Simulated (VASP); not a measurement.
# MnCrSe3 (Pm-3m) in VASP: notebook, part 2 of 2

VASP 6.6.1. Earlier steps stand in the parts before.

**4. Relaxation of cell and atoms, PBE, collinear spin, ferromagnetic start**

Input file INCAR:

```
PREC     = Accurate       # precision mode
ENCUT    = 500            # plane-wave cutoff, eV
EDIFF    = 1E-7           # SCF threshold, eV
ISMEAR   = 0              # smearing method
SIGMA    = 0.1            # smearing width, eV
LREAL    = F              # projectors in reciprocal space
LASPH    = T              # aspherical terms in the spheres
NELM     = 200            # most SCF steps
ALGO     = Normal         # electronic algorithm
ISIF     = 3              # what is computed and relaxed
LWAVE    = F              # write WAVECAR
LCHARG   = F              # write CHGCAR
ISPIN    = 2              # spin polarisation
MAGMOM   = -4 -3 0 0 0    # initial moments
LORBIT   = 11             # projections on sites
LMAXMIX  = 4              # l up to which the mixer works
GGA      = PE             # functional
IBRION   = 2              # ionic algorithm
NSW      = 90             # ionic steps
EDIFFG   = -0.04          # ionic threshold
GGA_COMPAT= F            
NELMIN   = 4
```

Input file KPOINTS:

```
Automatic mesh
0
Gamma
  4 4 4
```

Input file POSCAR:

```
MnCrSe3
1.0
    4.5460933500      0.0000000000      0.0000000000
    0.0000000000      4.5460933500      0.0000000000
    0.0000000000      0.0000000000      4.5460933500
Mn Cr Se
1 1 3
Direct
    0.5000000000      0.5000000000      0.5000000000
    0.0000000000      0.0000000000      0.0000000000
    0.5000000000      0.0000000000      0.0000000000
    0.0000000000      0.5000000000      0.0000000000
    0.0000000000      0.0000000000      0.5000000000
```

Potentials or basis: VASP PAW PBE potentials, release 64 (Mn_pv, Cr_pv, Se).

Started as:

```bash
$ cat potpaw_PBE.64/Mn_pv/POTCAR potpaw_PBE.64/Cr_pv/POTCAR potpaw_PBE.64/Se/POTCAR > POTCAR
$ mpirun -np 1 vasp_std > vasp.out
```

OUTCAR:

```text
PREC = Accurate
   ENCUT = 500
   EDIFF = 1E-7
   ISMEAR = 0
   LREAL = F
   LASPH = T
   NELM = 200
   ISIF = 3
   ISPIN = 2
   LORBIT = 11
   GGA = PE
   IBRION = 2
   NSW = 90
   EDIFFG = -0.04
   NELMIN = 4

 ion  position               nearest neighbor table
   1  0.500  0.500  0.500-
   2  0.000  0.000  0.000-   3 2.27   4 2.27   5 2.27   5 2.27   4 2.27   3 2.27
   3  0.500  0.000  0.000-   2 2.27   2 2.27
   4  0.000  0.500  0.000-   2 2.27   2 2.27
   5  0.000  0.000  0.500-   2 2.27   2 2.27

  LATTYP: Found a simple cubic cell.
 ALAT       =     4.5460933500

  Lattice vectors:

 A1 = (   4.5460933500,   0.0000000000,   0.0000000000)
 A2 = (   0.0000000000,   4.5460933500,   0.0000000000)
 A3 = (   0.0000000000,   0.0000000000,   4.5460933500)

Analysis of symmetry for initial positions (statically):
=====================================================================
 Subroutine PRICEL returns:
 Original cell was already a primitive cell.

 Routine SETGRP: Setting up the symmetry group for a
 simple cubic supercell.

 Subroutine GETGRP returns: Found 48 space group operations
 (whereof 48 operations were pure point group operations)
 out of a pool of 48 trial point group operations.

The static configuration has the point symmetry O_h .

Analysis of symmetry for dynamics (positions and initial velocities):
=====================================================================
 Subroutine PRICEL returns:
 Original cell was already a primitive cell.

 Routine SETGRP: Setting up the symmetry group for a
 simple cubic supercell.

 Subroutine GETGRP returns: Found 48 space group operations
 (whereof 48 operations were pure point group operations)
 out of a pool of 48 trial point group operations.

The dynamic configuration has the point symmetry O_h .

Analysis of structural, dynamic, and magnetic symmetry:
=====================================================================
 Subroutine PRICEL returns:
 Original cell was already a primitive cell.

 Routine SETGRP: Setting up the symmetry group for a
 simple cubic supercell.

 Subroutine GETGRP returns: Found 48 space group operations
 (whereof 48 operations were pure point group operations)
 out of a pool of 48 trial point group operations.

The overall configuration has the point symmetry O_h .

 Subroutine INISYM returns: Found 48 space group operations
 (whereof 48 operations are pure point group operations),
 and found     1 'primitive' translations

----------------------------------------------------------------------------------------

                                     Primitive cell

  volume of cell :      93.9540

  direct lattice vectors                    reciprocal lattice vectors
     4.546093350  0.000000000  0.000000000     0.219969086  0.000000000  0.000000000
     0.000000000  4.546093350  0.000000000     0.000000000  0.219969086  0.000000000
     0.000000000  0.000000000  4.546093350     0.000000000  0.000000000  0.219969086

  length of vectors
     4.546093350  4.546093350  4.546093350     0.219969086  0.219969086  0.219969086

  position of ions in fractional coordinates (direct lattice)
[... 44 lines left out ...]
  0.500000  0.000000  0.000000      3.000000
  0.250000  0.250000  0.000000     12.000000
  0.500000  0.250000  0.000000     12.000000
  0.500000  0.500000  0.000000      3.000000
  0.250000  0.250000  0.250000      8.000000
  0.500000  0.250000  0.250000     12.000000
  0.500000  0.500000  0.250000      6.000000
  0.500000  0.500000  0.500000      1.000000
   k-points           NKPTS =     10   k-points in BZ     NKDIM =     10   number of bands    NBANDS=     29
   number of dos      NEDOS =    301   number of ions     NIONS =      5
   total plane-waves  NPLWV =  46656
   dimension x,y,z NGX =    36 NGY =   36 NGZ =   36
   dimension x,y,z NGXF=    72 NGYF=   72 NGZF=   72
   ions per type =               1   1   3
   NGX,Y,Z   is equivalent  to a cutoff of  13.16, 13.16, 13.16 a.u.
   NGXF,Y,Z  is equivalent  to a cutoff of  26.33, 26.33, 26.33 a.u.
 SYSTEM =  unknown system
   PREC   = accura    normal or accurate (medium, high low for compatibility)
   ISTART =      0    job   : 0-new  1-cont  2-samecut
   ICHARG =      2    charge: 1-file 2-atom 10-const
   ISPIN  =      2    spin polarized calculation?
   LNONCOLLINEAR =      F non collinear calculations
   LSORBIT =      F    spin-orbit coupling
   LASPH  =      T    aspherical Exc in radial PAW
   ENCUT  =  500.0 eV  36.75 Ry    6.06 a.u.   8.29  8.29  8.29*2*pi/ulx,y,z
   NELM   =    200;   NELMIN=  4; NELMDL= -5     # of ELM steps
   EDIFF  = 0.1E-06   stopping-criterion for ELM
   LREAL  =      F    real-space projection
   EDIFFG = -.4E-01   stopping-criterion for IOM
   NSW    =     90    number of steps for IOM
   IBRION =      2    ionic relax: 0-MD 1-quasi-New 2-CG
   NFREE  =      1    steps in history (QN), initial steepest desc. (CG)
   ISIF   =      3    stress and relaxation
   ISYM   =      2    0-nonsym 1-usesym 2-fastsym
   POTIM  = 0.5000    time-step for ionic-motion
   TEBEG  =    0.0;   TEEND  =   0.0 temperature during run
   PSTRESS=    0.0 pullay stress
   NELECT =      43.0000    total number of electrons
   NUPDOWN=      -1.0000    fix difference up-down
   EMIN   =  10.00;   EMAX   =-10.00  energy-range for DOS
   EFERMI =   0.00;   METHOD = LEGACY
   ISMEAR =     0;   SIGMA  =   0.10  broadening in eV -4-tet -1-fermi 0-gaus
   EFERMI_NEDOS =   21; number of points for ismear=-14 and -15
   IALGO  =     38    algorithm
   IMIX   =      4    mixing-type and parameters
     AMIX     =   0.40;   BMIX     =  1.00
     AMIX_MAG =   1.60;   BMIX_MAG =  1.00
  volume/ion in A,a.u.               =      18.79       126.81
  Fermi-wavevector in a.u.,A,eV,Ry     =   1.261612  2.384102 21.655930  1.591666
  Thomas-Fermi vector in A             =   2.395063
   LORBIT       =     11    0 simple, 1 ext, 2 COOP (PROOUT), +10 PAW based schemes
   GGA     = PE    functional components
   LHFCALC =     F    Hartree Fock is set to
   AEXX    =    0.0000 exact exchange contribution
   IVDW    =     0    specifies the selected vdW correction
   LEPSILON=     F    determine dielectric tensor
   LRPA    =     F    only Hartree local field effects (RPA)
 conjugate gradient relaxation of ions
 spin polarized calculation
 Gauss-broadening in eV      SIGMA  =   0.10
  energy-cutoff  :      500.00
  volume of cell :       93.95
 maximum number of plane-waves:      2409
 NGX is ok and might be reduce to    36
   NGX = 17   NGY = 17   NGZ = 17

--------------------------------------- Ionic step        1  -------------------------------------------

 number of electron      43.0000010 magnetization      -6.9485001

 Free energy of the ion-electron system (eV)
  ---------------------------------------------------
  ext. energy  EPLUGINS =         0.00000000
  ---------------------------------------------------
  free energy    TOTEN  =       -26.69118375 eV

  energy without entropy =      -26.67129962  energy(sigma->0) =      -26.68124169

------------------------ aborting loop because EDIFF is reached ----------------------------------------

  FORCE on cell =-STRESS in cart. coord.  units (eV):
  Direction    XX          YY          ZZ          XY          YZ          ZX
  --------------------------------------------------------------------------------------
  -------------------------------------------------------------------------------------
  Total        9.5174496      9.5174496      9.5174496     -0.0000000     -0.0000000      0.0000000
  in kB      162.2991029    162.2991029    162.2991029     -0.0000000     -0.0000000      0.0000000
  external PRESSURE =     162.2991029 kB  Pullay stress =       0.0000000 kB
[... 1449 lines left out ...]
--------------------------------------- Ionic step        5  -------------------------------------------

 number of electron      43.0000016 magnetization       5.0236286

 Free energy of the ion-electron system (eV)
  ---------------------------------------------------
  ext. energy  EPLUGINS =         0.00000000
  ---------------------------------------------------
  free energy    TOTEN  =       -26.96173435 eV

  energy without entropy =      -26.91858549  energy(sigma->0) =      -26.94015992

 E-fermi :   4.8272     XC(G=0): -10.0336

 val. band max:        4.8245909566   @ k =   0.5000   0.2500   0.0000
 cond. band min:       4.8324936923   @ k =   0.5000   0.5000   0.5000
 fundamental gap:      0.0079027357
 Fermi energy:         4.8271539182
[... 675 lines left out ...]
  FREE ENERGIE OF THE ION-ELECTRON SYSTEM (eV)
  ---------------------------------------------------
  free  energy   TOTEN  =       -26.9617343517 eV

  energy  without entropy=      -26.9185854875  energy(sigma->0) =      -26.94015992

 reached required accuracy - stopping structural energy minimisation

 total charge

# of ion       s       p       d       tot
------------------------------------------
    1        0.214   6.040   4.885  11.139
    2        0.290   6.316   4.274  10.880
    3        1.480   2.304   0.043   3.827
    4        1.480   2.304   0.043   3.827
    5        1.480   2.304   0.043   3.827
--------------------------------------------------
tot          4.944  19.269   9.288  33.500

 magnetization (x)

# of ion       s       p       d       tot
------------------------------------------
    1        0.106   0.016   4.344   4.465
    2        0.001   0.001   0.104   0.106
    3        0.004   0.001   0.003   0.007
    4        0.004   0.001   0.003   0.007
    5        0.004   0.001   0.003   0.007
--------------------------------------------------
tot          0.118   0.018   4.457   4.593
```

Run time: 15 min. Hardware: 1 thread of AMD EPYC 7R13, shared host; peak memory 0.24 GiB.

Results:

```yaml
Free_energy: -26.9617 eV
Relaxed_volume: 21.57 Å³/atom
Relaxed_cell: a = 4.760 Å, b = 4.760 Å, c = 4.760 Å, α = 90.00°, β = 90.00°, γ = 90.00°
Space_group_after_relaxing_to_0.1_Å: Pm-3m (No. 221)
Energy_gained_by_relaxing: 54.1 meV/atom
Ionic_steps: 5
Pressure_after_relaxing: 0.0 GPa
Net_moment: 5.02 μB per cell
Site_moments: Mn +4.46; Cr +0.11; Se +0.01 μB
Valence_electrons_inside_the_program's_atomic_spheres: Mn 11.14; Cr 10.88; Se 3.83
```

The path:
```csv
step,energy change (eV),largest force (eV/Å),pressure (GPa),volume (Å³)
1,0.0000,0.0000,16.23,93.95
2,0.0760,0.0000,-6.77,122.29
3,-0.2521,0.0000,2.08,104.87
4,-0.2699,0.0000,-0.35,108.36
5,-0.2706,0.0000,-0.03,107.83
```

Final structure:
```cif
data_structure
_symmetry_space_group_name_H-M 'P 1'
_symmetry_Int_Tables_number 1
_cell_length_a 4.7597
_cell_length_b 4.7597
_cell_length_c 4.7597
_cell_angle_alpha 90.000
_cell_angle_beta 90.000
_cell_angle_gamma 90.000
_cell_volume 107.83
loop_
_atom_site_label
_atom_site_type_symbol
_atom_site_fract_x
_atom_site_fract_y
_atom_site_fract_z
_atom_site_occupancy
Mn1 Mn 0.50000 0.50000 0.50000 1
Cr1 Cr 0.00000 0.00000 0.00000 1
Se1 Se 0.50000 0.00000 0.00000 1
Se2 Se 0.00000 0.50000 0.00000 1
Se3 Se 0.00000 0.00000 0.50000 1
```

Caveat: the highest band is partly filled, so the run has too few bands; only a ferromagnetic start was run, and an antiferromagnetic order may lie lower in energy.

**5. Single point, PBE, collinear spin, ferromagnetic start**

This run uses another cell than the first one, of 22.74 Å³/atom.

Input file INCAR:

```
PREC     = Accurate       # precision mode
ENCUT    = 500            # plane-wave cutoff, eV
EDIFF    = 1E-6           # SCF threshold, eV
ISMEAR   = 0              # smearing method
SIGMA    = 0.1            # smearing width, eV
LREAL    = False          # projectors in reciprocal space
LASPH    = True           # aspherical terms in the spheres
NELM     = 200            # most SCF steps
ALGO     = Normal         # electronic algorithm
ISIF     = 2              # what is computed and relaxed
LWAVE    = False          # write WAVECAR
LCHARG   = False          # write CHGCAR
ISPIN    = 2              # spin polarisation
MAGMOM   = -5.28 -2.75 0 0 0 # initial moments
LORBIT   = 11             # projections on sites
LMAXMIX  = 4              # l up to which the mixer works
GGA      = PE             # functional
NBANDS   = 34             # bands
GGA_COMPAT= False
```

Input file KPOINTS:

```
regular mesh
0
Gamma
  8 8 8
```

POSCAR, as its differences from that of step 4:

```diff
@@ -2,5 +2,5 @@
 1.0
-    4.5460933500      0.0000000000      0.0000000000
-    0.0000000000      4.5460933500      0.0000000000
-    0.0000000000      0.0000000000      4.5460933500
+    4.8447156025      0.0000000000      0.0000000000
+    0.0000000000      4.8447156025      0.0000000000
+    0.0000000000      0.0000000000      4.8447156025
 Mn Cr Se
```

Started as:

```bash
$ cat potpaw_PBE.64/Mn_pv/POTCAR potpaw_PBE.64/Cr_pv/POTCAR potpaw_PBE.64/Se/POTCAR > POTCAR
$ mpirun -np 1 vasp_std > vasp.out
```

Wall time 8.7 min (1 thread of AMD EPYC 7R13, shared host); peak memory 0.34 GiB.

The run converged. Its results:

```yaml
Free_energy: -27.5924 eV
Pressure: 0.0 GPa
Net_moment: -7.52 μB per cell
Site_moments: Mn -4.52; Cr -2.65; Se +0.07 μB
Valence_electrons_inside_the_program's_atomic_spheres: Mn 11.10; Cr 10.77; Se 3.82
```

Levels at points of the mesh, in eV from the Fermi level:
Spin up:
```tsv
k point	band 15	band 16	band 17	band 18	band 19	band 20	band 21	band 22
(0.00, 0.00, 0.00)	-1.06	-0.24	-0.24	-0.24	0.27	0.27	0.27	0.31
(0.50, 0.00, 0.00)	-2.66	-2.00	-0.66	-0.66	0.62	0.63	0.75	1.18
(0.50, 0.50, 0.00)	-2.68	-2.31	-2.31	0.17	0.70	0.73	0.97	0.97
(0.50, 0.50, 0.50)	-3.19	0.24	0.61	0.61	0.61	0.71	0.71	0.71
```
Spin down:
```
           k point  band 22  band 23  band 24  band 25  band 26  band 27  band 28  band 29
(0.00, 0.00, 0.00)    -0.99    -0.99    -0.99    -0.45    -0.45    -0.25    -0.25    -0.25
(0.50, 0.00, 0.00)    -1.26    -0.44    -0.25    -0.25    -0.07    -0.07     0.86     1.96
(0.50, 0.50, 0.00)    -2.37    -0.94     0.09     0.19     0.19     0.72     1.78     3.29
(0.50, 0.50, 0.50)    -0.52    -0.52    -0.52     0.68     0.68     0.68     4.13     4.13
```

Caveat: semilocal functionals often make such compounds metallic where correlation or magnetic order opens a gap, which also shifts bond lengths; only a ferromagnetic start was run, and an antiferromagnetic order may lie lower in energy.

**6. Overview**

| task | cell | k mesh | gap on the mesh (eV) | pressure (GPa) | moment (μB) |
| --- | --- | --- | --- | --- | --- |
| single point | a = 4.546 Å, 5 atoms | 4 × 4 × 4 | none | 16.2 | 6.95 |
| single point | a = 4.846 Å, 5 atoms | 4 × 4 × 4 | none | 0.2 | 7.38 |
| relaxation of cell and atoms | relaxed from a = 4.546 Å, 5 atoms | 4 × 4 × 4 | - | 0.0 | 5.02 |
| single point | a = 4.845 Å, 5 atoms | 8 × 8 × 8 | none | 0.0 | 7.52 |

Alike in all rows: level PBE; potentials or basis VASP PAW PBE potentials, release 64 (Mn_pv, Cr_pv, Se); spin collinear, ferromagnetic start; cutoff (eV) 500; smearing gaussian 0.1 eV.

Caveats: only a ferromagnetic start was run, and an antiferromagnetic order may lie lower in energy; semilocal functionals often make such compounds metallic where correlation or magnetic order opens a gap, which also shifts bond lengths (at least some runs); the cell stands under pressure (at least some runs); the highest band is partly filled, so the run has too few bands (at least some runs).

Absolute energies hang on the potentials; compare differences alone.
